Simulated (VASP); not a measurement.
A run of VASP 6.6.1 is set up as follows.

Contents of INCAR:

```
SYSTEM = Li
ALGO     = Normal         ! electronic algorithm
EDIFF    = 1E-6           ! SCF threshold, eV
ENCUT    = 650            ! plane-wave cutoff, eV
GGA      = PE             ! functional
GGA_COMPAT= .FALSE.      
ISIF     = 2              ! what is computed and relaxed
ISMEAR   = 0              ! smearing method
LASPH    = .TRUE.         ! aspherical terms in the spheres
LCHARG   = .FALSE.        ! write CHGCAR
LREAL    = .FALSE.        ! projectors in reciprocal space
LWAVE    = .FALSE.        ! write WAVECAR
NBANDS   = 8              ! bands
NELM     = 120            ! most SCF steps
PREC     = Accurate       ! precision mode
SIGMA    = 0.1            ! smearing width, eV
```

Contents of KPOINTS:

```
k-points
0
G
  6 6 6
  0 0 0
```

File POSCAR:

```
Li
1.0
    0.0000000000      4.1977280000      4.1977280000
    4.1977280000      0.0000000000      4.1977280000
    4.1977280000      4.1977280000      0.0000000000
Li
1
Direct
    0.5000000000      0.5000000000      0.5000000000
```

Potentials or basis: VASP PAW PBE potentials, release 64 (Li_sv).

Command:

```sh
$ cat potpaw_PBE.64/Li_sv/POTCAR > POTCAR
$ mpirun -np 1 vasp_std > vasp.out
```

Q: Estimate the band gap on the k mesh.

A: Zero (an odd number of electrons rules out a gap without spin polarisation).

Q: Predict the pressure.

A: -0.8 GPa.

The PBE single point behind this took 41 s (wall time) on one MPI rank of Intel Xeon Platinum 8259CL (Skylake/Cascade Lake). The host was shared with other jobs.
